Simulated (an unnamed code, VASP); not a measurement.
# CuI: VASP beside the unnamed code

```xyz
4
Lattice="2.2220 1.2829 6.8831 -2.2220 1.2829 6.8831 0.0000 -2.5658 6.8831" Properties=species:S:1:pos:R:3 pbc="T T T"
I     0.0000    0.0000   10.3246
I     0.0000    0.0000    0.0000
Cu    0.0000    0.0000   18.1096
Cu    0.0000    0.0000    2.5395
```

Alike in both runs: task single point; functional PBE; k mesh 7 × 7 × 7; occupations fermi-dirac, width 0.05 eV; no spin polarisation.

|  | VASP | unnamed code |
| --- | --- | --- |
| version | VASP 6.6.1 | unnamed code |
| potentials or method | VASP PAW PBE potentials, release 64 (I, Cu) | unnamed-code PAW |
| plane-wave cutoff (eV) | 520 | 420 |
| valence electrons in the cell | 36 | 72 |

VASP gave:

```
gap on the k mesh at the Fermi level (eV)                     : none
pressure (GPa)                                                : 0.0
traceless stress, the component that is largest in VASP (GPa) : -0.30
rms of the force components (eV/Å)                            : 0.018
```

Task: What did the unnamed code give for the same quantities?

Result: gap on the k mesh at the Fermi level (eV): none; pressure (GPa): 0.0; traceless stress, the component that is largest in VASP (GPa): -0.29; rms of the force components (eV/Å): 0.014.

Atom by atom the forces differ by 0.003 eV/Å (rms over components). A gap of «none» marks a metal or a gap that the smearing closes. VASP's potentials hold 36 valence electrons a cell and the unnamed code's 72, so a difference there can come from the potentials and not from the codes.

Neither program's run includes spin-orbit coupling.

Run times:

|  | VASP | unnamed code |
| --- | --- | --- |
| wall time | not given | 17 s |
| run on | 1 core | 2 threads |
| processor | Intel Xeon Platinum 8259CL (Skylake/Cascade Lake) | Intel Xeon at 2.5 GHz (Skylake/Cascade Lake) |
| launch command | `mpirun -np 1 vasp_std > vasp.out` | `dft run input.yaml --threads 2 --pin off --max-ram 5120MiB --backend cpu --events-out ev --progress --plain --runs-dir out` |

Each time is that of a single run on a host shared with other jobs, which can slow it. A time includes anything else that the run computed. The unnamed code was a development build. These times show the scale of the cost.
